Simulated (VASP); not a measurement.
# ZnO (P6_3mc) in VASP: notebook, part 2 of 2

VASP 6.6.1. Earlier steps stand in the parts before.

### Step 3. Single point, PBE

The input, INCAR:

```
SYSTEM = ZnO
PREC     = Accurate       ! precision mode
ENCUT    = 520            ! plane-wave cutoff, eV
EDIFF    = 1E-6           ! SCF threshold, eV
ISMEAR   = 0              ! smearing method
SIGMA    = 0.01           ! smearing width, eV
LREAL    = Auto         
LASPH    = .True.         ! aspherical terms in the spheres
NELM     = 60             ! most SCF steps
ALGO     = Normal         ! electronic algorithm
ISIF     = 2              ! what is computed and relaxed
LWAVE    = .False.        ! write WAVECAR
LCHARG   = .False.        ! write CHGCAR
GGA      = PE             ! functional
NBANDS   = 366            ! bands
```

The input, KPOINTS:

```
regular mesh
0
Gamma
  1 1 1
  0 0 0
```

The input, POSCAR:

```
ZnO
1.0
    9.8381723382     -0.0000000001      0.0000000000
   -4.9190861692     -8.5201071717      0.0000000000
    0.0000000000      0.0000000000    -10.5864663484
Zn O
36 36
Direct
    0.1111111111      0.5555555556      0.2496977942
    0.1111111111      0.5555555556      0.7496977942
    0.4444444444      0.5555555556      0.2496977942
    0.4444444444      0.5555555556      0.7496977942
    0.1111111111      0.2222222222      0.2496977942
    0.1111111111      0.2222222222      0.7496977942
    0.7777777778      0.5555555556      0.2496977942
    0.7777777778      0.5555555556      0.7496977942
    0.4444444444      0.2222222222      0.2496977942
    0.4444444444      0.2222222222      0.7496977942
    0.1111111111      0.8888888889      0.2496977942
    0.1111111111      0.8888888889      0.7496977942
    0.7777777778      0.2222222222      0.2496977942
    0.7777777778      0.2222222222      0.7496977942
    0.4444444444      0.8888888889      0.2496977942
    0.4444444444      0.8888888889      0.7496977942
    0.7777777778      0.8888888889      0.2496977942
    0.7777777778      0.8888888889      0.7496977942
    0.8888888889      0.4444444444      0.4996977942
    0.8888888889      0.4444444444      0.9996977942
    0.2222222222      0.4444444444      0.4996977942
    0.2222222222      0.4444444444      0.9996977942
    0.8888888889      0.1111111111      0.4996977942
    0.8888888889      0.1111111111      0.9996977942
    0.5555555556      0.4444444444      0.4996977942
    0.5555555556      0.4444444444      0.9996977942
    0.2222222222      0.1111111111      0.4996977942
    0.2222222222      0.1111111111      0.9996977942
    0.8888888889      0.7777777778      0.4996977942
    0.8888888889      0.7777777778      0.9996977942
    0.5555555556      0.1111111111      0.4996977942
    0.5555555556      0.1111111111      0.9996977942
    0.2222222222      0.7777777778      0.4996977942
    0.2222222222      0.7777777778      0.9996977942
    0.5555555556      0.7777777778      0.4996977942
    0.5555555556      0.7777777778      0.9996977942
    0.1111111111      0.5555555556      0.0601472058
    0.1111111111      0.5555555556      0.5601472058
    0.4444444444      0.5555555556      0.0601472058
    0.4444444444      0.5555555556      0.5601472058
    0.1111111111      0.2222222222      0.0601472058
    0.1111111111      0.2222222222      0.5601472058
    0.7777777778      0.5555555556      0.0601472058
    0.7777777778      0.5555555556      0.5601472058
    0.4444444444      0.2222222222      0.0601472058
    0.4444444444      0.2222222222      0.5601472058
    0.1111111111      0.8888888889      0.0601472058
    0.1111111111      0.8888888889      0.5601472058
    0.7777777778      0.2222222222      0.0601472058
    0.7777777778      0.2222222222      0.5601472058
    0.4444444444      0.8888888889      0.0601472058
    0.4444444444      0.8888888889      0.5601472058
    0.7777777778      0.8888888889      0.0601472058
    0.7777777778      0.8888888889      0.5601472058
    0.8888888889      0.4444444444      0.3101472058
    0.8888888889      0.4444444444      0.8101472058
    0.2222222222      0.4444444444      0.3101472058
    0.2222222222      0.4444444444      0.8101472058
    0.8888888889      0.1111111111      0.3101472058
    0.8888888889      0.1111111111      0.8101472058
    0.5555555556      0.4444444444      0.3101472058
    0.5555555556      0.4444444444      0.8101472058
    0.2222222222      0.1111111111      0.3101472058
    0.2222222222      0.1111111111      0.8101472058
    0.8888888889      0.7777777778      0.3101472058
    0.8888888889      0.7777777778      0.8101472058
    0.5555555556      0.1111111111      0.3101472058
    0.5555555556      0.1111111111      0.8101472058
    0.2222222222      0.7777777778      0.3101472058
    0.2222222222      0.7777777778      0.8101472058
    0.5555555556      0.7777777778      0.3101472058
    0.5555555556      0.7777777778      0.8101472058
```

Potentials or basis: VASP PAW PBE potentials, release 64 (Zn, O).

Launch:

```
> cat potpaw_PBE.64/Zn/POTCAR potpaw_PBE.64/O/POTCAR > POTCAR
> mpirun -np 1 vasp_gam > vasp.out
```

It took 8.4 min on 1 thread of Intel Xeon 6975P-C (Granite Rapids), shared host; peak memory 0.97 GiB.

Results (log left out):

```
Free energy            : -319.3161 eV
Pressure               : 1.1 GPa
Largest force          : 0.018 eV/Å
Band gap on the k mesh : 0.70 eV
```

Forces on the atoms (eV/Å):
```
Zn   0.000  0.000  0.018
Zn   0.000  0.000  0.018
Zn   0.000  0.000  0.018
Zn   0.000  0.000  0.018
Zn   0.000  0.000  0.018
Zn   0.000  0.000  0.018
Zn   0.000  0.000  0.018
Zn   0.000  0.000  0.018
Zn   0.000  0.000  0.018
Zn   0.000  0.000  0.018
Zn   0.000  0.000  0.018
Zn   0.000  0.000  0.018
Zn   0.000  0.000  0.018
Zn   0.000  0.000  0.018
Zn   0.000  0.000  0.018
Zn   0.000  0.000  0.018
Zn   0.000  0.000  0.018
Zn   0.000  0.000  0.018
Zn   0.000  0.000  0.018
Zn   0.000  0.000  0.018
Zn   0.000  0.000  0.018
Zn   0.000  0.000  0.018
Zn   0.000  0.000  0.018
Zn   0.000  0.000  0.018
Zn   0.000  0.000  0.018
Zn   0.000  0.000  0.018
Zn   0.000  0.000  0.018
Zn   0.000  0.000  0.018
Zn   0.000  0.000  0.018
Zn   0.000  0.000  0.018
Zn   0.000  0.000  0.018
Zn   0.000  0.000  0.018
Zn   0.000  0.000  0.018
Zn   0.000  0.000  0.018
Zn   0.000  0.000  0.018
Zn   0.000  0.000  0.018
O    0.000  0.000 -0.018
O    0.000  0.000 -0.018
O    0.000  0.000 -0.018
O    0.000  0.000 -0.018
O    0.000  0.000 -0.018
O    0.000  0.000 -0.018
O    0.000  0.000 -0.018
O    0.000  0.000 -0.018
O    0.000  0.000 -0.018
O    0.000  0.000 -0.018
O    0.000  0.000 -0.018
O    0.000  0.000 -0.018
O    0.000  0.000 -0.018
O    0.000  0.000 -0.018
O    0.000  0.000 -0.018
O    0.000  0.000 -0.018
O    0.000  0.000 -0.018
O    0.000  0.000 -0.018
O    0.000  0.000 -0.018
O    0.000  0.000 -0.018
O    0.000  0.000 -0.018
O    0.000  0.000 -0.018
O    0.000  0.000 -0.018
O    0.000  0.000 -0.018
O    0.000  0.000 -0.018
O    0.000  0.000 -0.018
O    0.000  0.000 -0.018
O    0.000  0.000 -0.018
O    0.000  0.000 -0.018
O    0.000  0.000 -0.018
O    0.000  0.000 -0.018
O    0.000  0.000 -0.018
O    0.000  0.000 -0.018
O    0.000  0.000 -0.018
O    0.000  0.000 -0.018
O    0.000  0.000 -0.018
```

Stress tensor (GPa, compression positive):
```
1.52 0.00 0.00
0.00 1.52 0.00
0.00 0.00 0.35
```

Levels at points of the mesh, in eV from the valence-band top:
| k point | band 320 | band 321 | band 322 | band 323 | band 324 | band 325 | band 326 | band 327 | band 328 | band 329 |
| --- | --- | --- | --- | --- | --- | --- | --- | --- | --- | --- |
| (0.00, 0.00, 0.00) | -0.37 | -0.37 | -0.08 | 0.00 | 0.00 | 0.70 | 3.34 | 3.34 | 4.14 | 4.14 |

Caveat: the k points lie up to 0.74 Å⁻¹ apart; an odd mesh through Γ misses points on the zone boundary, where band edges can lie.

### Step 4. Single point, PBE

The input, INCAR:

```
SYSTEM = ZnO
PREC = Accurate
ENCUT = 910
EDIFF = 1E-6
ISMEAR = 0
SIGMA = 0.02
LREAL = .FALSE.
LASPH = .TRUE.
NELM = 120
ALGO = Normal
ISIF = 2
LWAVE = .FALSE.
LCHARG = .FALSE.
GGA = PE
NBANDS = 26
GGA_COMPAT = .FALSE.
```

The input, KPOINTS:

```
Automatic mesh
0
G
  12 12 6
  0 0 0
```

The input, POSCAR:

```
ZnO
1.0
    3.2550856429      0.0000000000      0.0000000000
   -1.6275428214      2.8189868583      0.0000000000
    0.0000000000      0.0000000000      5.2540042660
Zn O
2 2
Direct
    0.6666666667      0.3333333333      0.5006231443
    0.3333333333      0.6666666667      0.0006231443
    0.6666666667      0.3333333333      0.8796868557
    0.3333333333      0.6666666667      0.3796868557
```

Potentials or basis: VASP PAW PBE potentials, release 64 (Zn, O_h).

Launch:

```
> cat potpaw_PBE.64/Zn/POTCAR potpaw_PBE.64/O_h/POTCAR > POTCAR
> mpirun -np 1 vasp_std > vasp.out
```

Wall time 84 s (1 thread of Intel Xeon 6975P-C (Granite Rapids), shared host); peak memory 0.34 GiB.

The run converged. Its results:

```yaml
Free_energy: -17.8564 eV
Pressure: 3.7 GPa
Band_gap_on_the_k_mesh: 0.76 eV
```

Levels at points of the mesh, in eV from the valence-band top:
```csv
k point,band 16,band 17,band 18,band 19,band 20,band 21
"(0.00, 0.00, 0.00)",-0.09,0.00,0.00,0.76,5.18,8.15
"(0.50, 0.00, 0.00)",-2.22,-1.27,-0.82,5.72,6.85,7.55
"(0.00, 0.00, 0.50)",-0.38,-0.38,-0.38,3.42,3.42,10.01
"(0.50, 0.00, 0.50)",-1.48,-1.36,-1.36,5.68,5.68,8.36
```

Caveat: the cutoff is under 1.25 times the usual one of these potentials, so pressure, stress and relaxed cells hold a basis-set (Pulay) error; the cell stands under pressure.

### Step 5. Single point, PBE

The input, INCAR:

```
PREC = Accurate
ENCUT = 520
EDIFF = 1E-6
ISMEAR = 0
SIGMA = 0.01
LREAL = Auto
LASPH = T
NELM = 60
ALGO = Normal
ISIF = 2
LWAVE = F
LCHARG = T
GGA = PE
LELF = T
LVHAR = T
NBANDS = 186
```

The input, KPOINTS:

```
Automatic mesh
0
Gamma
  2 2 2
  0.5 0.5 0.5
```

The input, POSCAR:

```
ZnO
1.0
   -4.9190862085      2.8400357467      5.2932332271
   -0.0000000001     -5.6800714933      5.2932332271
    4.9190862085      2.8400357466      5.2932332271
Zn O
18 18
Direct
    0.3890903592      0.7224236925      0.3890903592
    0.7224236925      0.3890903592      0.3890903592
    0.0557570258      0.7224236925      0.7224236925
    0.0557570258      0.0557570258      0.3890903592
    0.3890903592      0.3890903592      0.7224236925
    0.7224236925      0.7224236925      0.0557570258
    0.7224236925      0.0557570258      0.7224236925
    0.0557570258      0.3890903592      0.0557570258
    0.3890903592      0.0557570258      0.0557570258
    0.4446459147      0.4446459147      0.1113125814
    0.7779792480      0.1113125814      0.1113125814
    0.1113125814      0.4446459147      0.4446459147
    0.1113125814      0.7779792480      0.1113125814
    0.4446459147      0.1113125814      0.4446459147
    0.7779792480      0.4446459147      0.7779792480
    0.7779792480      0.7779792480      0.4446459147
    0.1113125814      0.1113125814      0.7779792480
    0.4446459147      0.7779792480      0.7779792480
    0.5154574186      0.8487907520      0.5154574186
    0.8487907520      0.5154574186      0.5154574186
    0.1821240853      0.8487907520      0.8487907520
    0.1821240853      0.1821240853      0.5154574186
    0.5154574186      0.5154574186      0.8487907520
    0.8487907520      0.8487907520      0.1821240853
    0.8487907520      0.1821240853      0.8487907520
    0.1821240853      0.5154574186      0.1821240853
    0.5154574186      0.1821240853      0.1821240853
    0.5710129742      0.5710129742      0.2376796408
    0.9043463075      0.2376796408      0.2376796408
    0.2376796408      0.5710129742      0.5710129742
    0.2376796408      0.9043463075      0.2376796408
    0.5710129742      0.2376796408      0.5710129742
    0.9043463075      0.5710129742      0.9043463075
    0.9043463075      0.9043463075      0.5710129742
    0.2376796408      0.2376796408      0.9043463075
    0.5710129742      0.9043463075      0.9043463075
```

Potentials or basis: VASP PAW PBE potentials, release 64 (Zn, O).

Launch:

```
> cat potpaw_PBE.64/Zn/POTCAR potpaw_PBE.64/O/POTCAR > POTCAR
> mpirun -np 1 vasp_std > vasp.out
```

It took 8.7 min on 1 thread of AMD EPYC 7R13 (Zen 3), shared host; peak memory 0.5 GiB.

The run converged. Its results:

* Free energy: -160.7757 eV
* Pressure: 0.9 GPa
* Largest force: 0.005 eV/Å
* Band gap on the k mesh: 1.97 eV

Forces on the atoms (eV/Å):
```
Zn   0.000  0.000  0.002
Zn   0.000  0.000  0.002
Zn   0.000  0.000  0.002
Zn   0.000  0.000  0.002
Zn   0.000  0.000  0.002
Zn   0.000  0.000  0.002
Zn   0.000  0.000  0.002
Zn   0.000  0.000  0.002
Zn   0.000  0.000  0.002
Zn   0.000  0.000  0.000
Zn   0.000  0.000  0.000
Zn   0.000  0.000  0.000
Zn   0.000  0.000  0.000
Zn   0.000  0.000  0.000
Zn   0.000  0.000  0.000
Zn   0.000  0.000  0.000
Zn   0.000  0.000  0.000
Zn   0.000  0.000  0.000
O    0.000  0.000  0.003
O    0.000  0.000  0.003
O    0.000  0.000  0.003
O    0.000  0.000  0.003
O    0.000  0.000  0.003
O    0.000  0.000  0.003
O    0.000  0.000  0.003
O    0.000  0.000  0.003
O    0.000  0.000  0.003
O    0.000  0.000 -0.005
O    0.000  0.000 -0.005
O    0.000  0.000 -0.005
O    0.000  0.000 -0.005
O    0.000  0.000 -0.005
O    0.000  0.000 -0.005
O    0.000  0.000 -0.005
O    0.000  0.000 -0.005
O    0.000  0.000 -0.005
```

Levels at points of the mesh, in eV from the valence-band top:
```
           k point  band 159  band 160  band 161  band 162  band 163  band 164  band 165  band 166
(0.25, 0.25, 0.25)     -0.49     -0.49      0.00      0.00      1.97      4.29      4.29      4.29
```

Caveat: a shifted mesh leaves out Γ, where band edges can lie.

### Step 6. The runs side by side

```csv
potentials or basis,cell,k mesh,cutoff (eV),smearing,gap on the mesh (eV),pressure (GPa),largest force (eV/Å)
"VASP PAW PBE potentials, release 64 (Zn, O)","a = 5.293, b = 5.680, c = 5.680 Å, angles 120.0, 90.0, 90.0°, 12 atoms, atomic positions A",6 × 6 × 6,520,gaussian 0.02 eV,0.73,0.9,-
"VASP PAW PBE potentials, release 64 (Zn, O)","a = 9.838, b = 9.838, c = 10.586 Å, angles 90.0, 90.0, 120.0°, 72 atoms, atomic positions B",1 × 1 × 1,520,gaussian 0.01 eV,0.70,1.1,0.02
"VASP PAW PBE potentials, release 64 (Zn, O_h)","a = 3.255, b = 3.255, c = 5.254 Å, angles 90.0, 90.0, 120.0°, 4 atoms, atomic positions C",12 × 12 × 6,910,gaussian 0.02 eV,0.76,3.7,-
"VASP PAW PBE potentials, release 64 (Zn, O)","a = 7.764 Å, angles 78.6°, 36 atoms, atomic positions D","2 × 2 × 2, shifted",520,gaussian 0.01 eV,1.97,0.9,0.01
```

Alike in all rows: task single point; level PBE; no spin polarisation.

Caveats: some runs use coarse meshes; an odd mesh through Γ misses points on the zone boundary, where band edges can lie (at least some runs); the cutoff is under 1.25 times the usual one of these potentials, so pressure, stress and relaxed cells hold a basis-set (Pulay) error (at least some runs); the cell stands under pressure (at least some runs); a shifted mesh leaves out Γ, where band edges can lie (at least some runs).

Absolute energies hang on the potentials; compare differences alone.
